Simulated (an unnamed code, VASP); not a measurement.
**Rh: VASP beside the unnamed code**

Contents of INCAR:

```
PREC = Accurate ; ENCUT = 520
EDIFF = 1E-6 ; ISMEAR = 0
SIGMA = 0.15 ; LREAL = F
LASPH = T ; NELM = 60
ALGO = Fast ; ISIF = 2
LWAVE = F ; LCHARG = F
GGA = CA ; NBANDS = 70
```

File KPOINTS:

```
regular mesh
0
Gamma
  6 6 6
```

File POSCAR:

```
Rh
1.0
    2.7309790422      0.0000000000     -4.4284890000
    2.7309790422      0.0000000000      4.4284890000
   -2.7309790422     -4.7301944555      0.0000000000
Rh
8
Direct
    0.8142050099      0.5517165371      0.3403774301
    0.3902136974      0.0537748809      0.3876553336
    0.7164143053      0.4989946817      0.7878743240
    0.2701341321      0.0703084958      0.8087023869
    0.7168069374      0.9861893895      0.1250610836
    0.2031604623      0.4939125819      0.1714597664
    0.6695843198      0.8741909991      0.6464119630
    0.2194811359      0.4709124342      0.7324577124
```

Input for the unnamed code:

```yaml
crystal:
  lattice:
    - [2.7309790422, 0.0, -4.428489]
    - [2.7309790422, 0.0, 4.428489]
    - [-2.7309790422, -4.7301944555, 0.0]
  atoms:
    - { symbol: Rh, position: [0.8142050099, 0.5517165371, 0.3403774301] }
    - { symbol: Rh, position: [0.3902136974, 0.0537748809, 0.3876553336] }
    - { symbol: Rh, position: [0.7164143053, 0.4989946817, 0.787874324] }
    - { symbol: Rh, position: [0.2701341321, 0.0703084958, 0.8087023869] }
    - { symbol: Rh, position: [0.7168069374, 0.9861893895, 0.1250610836] }
    - { symbol: Rh, position: [0.2031604623, 0.4939125819, 0.1714597664] }
    - { symbol: Rh, position: [0.6695843198, 0.8741909991, 0.646411963] }
    - { symbol: Rh, position: [0.2194811359, 0.4709124342, 0.7324577124] }
basis:
  ecutwfc: 420
kpoints:
  mp_grid: { grid: [6, 6, 6] }
hamiltonian:
  xc: lda
scf:
  occupations: { method: gaussian, width: 0.15 }
output:
  forces: true
  stress: true
  eigenvalues: true
```

Change from the starting cell: all atoms moved at random (sigma 0.3 Å a component).

Alike in both runs: task single point; functional LDA; k mesh 6 × 6 × 6; occupations gaussian, width 0.15 eV; no spin polarisation.

```csv
,VASP,unnamed code
version,VASP 6.6.1,unnamed code
potentials or method,"VASP PAW LDA potentials, release 64 (Rh_pv)","scalar-relativistic, plane waves, PAW"
plane-wave cutoff (eV),520,420
valence electrons in the cell,120,136
```

VASP gave:

```
gap on the k mesh at the Fermi level (eV)                     : none
pressure (GPa)                                                : 7.0
traceless stress, the component that is largest in VASP (GPa) : 5.35
rms of the force components (eV/Å)                            : 2.274
```

**Question.** Which values does the unnamed code return?

**Answer.** gap on the k mesh at the Fermi level (eV): none; pressure (GPa): 5.9; traceless stress, the component that is largest in VASP (GPa): 5.20; rms of the force components (eV/Å): 2.218.

LDA's correlation is that of Perdew and Zunger in VASP and of Perdew and Wang (1992) in the unnamed code. Atom by atom the forces differ by 0.058 eV/Å (rms over components). A gap of «none» marks a metal or a gap that the smearing closes. VASP's potentials hold 120 valence electrons a cell and the unnamed code's 136, so a difference there can come from the potentials and not from the codes.

Cost of the runs:

- unnamed code: 185 s of wall time on 1 thread of an AMD EPYC (Zen 3), started by `dft run input.yaml --threads 1 --pin off --max-ram 2560MiB --backend cpu --events-out ev --progress --plain --runs-dir out`.

Each run was timed once on a host shared with other jobs, which can slow it. A time includes anything else that the run computed. The unnamed code was a development build.
